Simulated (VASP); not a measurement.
# TaTe: single point with PBE

The system is TaTe.

```xyz
2
Lattice="3.6169 0.0000 0.0000 0.0000 3.6169 0.0000 0.0000 0.0000 3.6169" Properties=species:S:1:pos:R:3 pbc="T T T"
Ta   -0.0202    0.0116   -0.0033
Te    1.8379    1.8365    1.8079
```

```
Program             : VASP 6.6.1
Task                : single point
Functional          : PBE
Potentials or basis : VASP PAW PBE potentials, release 64 (Ta_pv, Te)
Cutoff              : 500 eV
k mesh              : 8 × 8 × 8
Occupations         : fermi-dirac, width 0.05 eV
Spin                : no spin polarisation
```

```json
{"Pressure": "-16.2 GPa", "Largest force": "0.017 eV/Å"}
```

Forces in eV/Å, atoms in the order of the input:
```
Ta   0.017  0.005  0.001
Te  -0.017 -0.005 -0.001
```

Stress tensor (GPa, compression positive):
```
-16.19   0.07   0.01
  0.07 -16.23   0.00
  0.01   0.00 -16.23
```

Levels at points of the mesh, in eV from the Fermi level:
| k point | band 7 | band 8 | band 9 | band 10 | band 11 | band 12 |
| --- | --- | --- | --- | --- | --- | --- |
| (0.00, 0.00, 0.00) | -1.55 | -1.54 | -1.49 | 0.48 | 1.06 | 1.06 |
| (0.50, 0.00, 0.00) | -2.61 | -1.55 | 1.22 | 2.03 | 3.85 | 3.91 |
| (0.00, 0.50, 0.00) | -2.60 | -1.55 | 1.23 | 2.03 | 3.71 | 3.92 |
| (0.00, 0.00, 0.50) | -2.60 | -1.55 | 1.23 | 2.03 | 3.70 | 3.89 |
| (0.50, 0.50, 0.00) | -2.96 | -0.31 | -0.20 | 0.16 | 0.75 | 2.35 |
| (0.00, 0.50, 0.50) | -2.96 | -0.21 | -0.20 | 0.02 | 0.79 | 2.35 |
| (0.50, 0.00, 0.50) | -2.96 | -0.30 | -0.20 | 0.14 | 0.75 | 2.35 |
| (0.50, 0.50, 0.50) | -5.70 | 1.33 | 1.33 | 1.34 | 2.45 | 2.45 |

Run time: 61 s on 1 thread of Intel(R) Xeon(R) 6975P-C (Granite Rapids), with other jobs on the host, peak memory 0.31 GiB.

Caveat: spin-orbit coupling is left out, which moves the levels of the heavy elements.
